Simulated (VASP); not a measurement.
# Ag: single point with PBE

The system is Ag.

```
Ag
1.0
     0.00000    1.98181    2.07375
     1.98181    0.00000    2.07375
     1.98181    1.98181    0.00000
Ag
1
Direct
  0.00000 0.00000 0.00000
```

This cell differs from its parent crystal: strain -0.030 along x and y, +0.015 along z.

```json
{"Program": "VASP 6.6.1", "Task": "single point", "Functional": "PBE", "Potentials or basis": "VASP PAW PBE potentials, release 64 (Ag)", "Cutoff": "520 eV", "k mesh": "20 × 20 × 20", "Occupations": "gaussian, width 0.15 eV", "Spin": "no spin polarisation"}
```

| Item | Value |
| --- | --- |
| Pressure | 10.7 GPa |
| Band gap on the k mesh | zero (an odd number of electrons rules out a gap without spin polarisation) |

Stress tensor (GPa, compression positive):
```
11.50  0.00  0.00
 0.00 11.50  0.00
 0.00  0.00  9.01
```

Levels at points of the mesh, in eV from the Fermi level:
```tsv
k point	band 2	band 3	band 4	band 5	band 6	band 7	band 8	band 9	band 10	band 11
(0.00, 0.00, 0.00)	-5.21	-4.90	-4.90	-4.06	-3.73	16.12	19.48	20.17	20.17	24.86
(0.50, 0.00, 0.00)	-5.18	-4.89	-3.09	-2.96	-0.55	3.85	15.19	17.96	18.87	22.92
(0.50, 0.50, 0.00)	-6.64	-3.04	-2.82	-2.82	1.01	6.33	11.43	11.43	18.24	18.38
(0.50, 0.00, 0.50)	-6.61	-3.07	-2.92	-2.67	1.81	7.47	10.57	10.66	17.46	17.59
```

Run time: 61 s on 1 thread of Intel(R) Xeon(R) Platinum 8488C (Sapphire Rapids) (shared host), peak memory 0.24 GiB.

Caveat: the cell differs from its parent crystal (strain -0.030 along x and y, +0.015 along z); the cell stands under pressure.
